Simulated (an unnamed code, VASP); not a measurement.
**S in VASP and in the unnamed code**

```xyz
2
Lattice="2.1832 -2.1504 0.0000 2.1832 2.1504 0.0000 -2.0799 0.0000 5.3408" Properties=species:S:1:pos:R:3 pbc="T T T"
S     0.0006    0.0000    0.9463
S     2.2860    0.0000    4.3945
```

Alike in both runs: task relaxation of cell and atoms; functional PBE; k mesh 10 × 10 × 6; occupations gaussian, width 0.02 eV; no spin polarisation.

|  | VASP | unnamed code |
| --- | --- | --- |
| version | VASP 6.6.1 | unnamed code |
| potentials or method | VASP PAW PBE potentials, release 64 (S) | scalar-relativistic, plane waves, PAW |
| plane-wave cutoff (eV) | 600 | 420 |
| valence electrons in the cell | 12 | 12 |

The unnamed code gave:

```
relaxed volume (Å³/atom)                                                      : 26.01
relaxed length of the cell vector where the two differ most in proportion (Å) : 5.900
```

Question: Estimate VASP's values.

Answer: Relaxed volume (Å³/atom): 25.62; relaxed length of the cell vector where the two differ most in proportion (Å): 5.799.
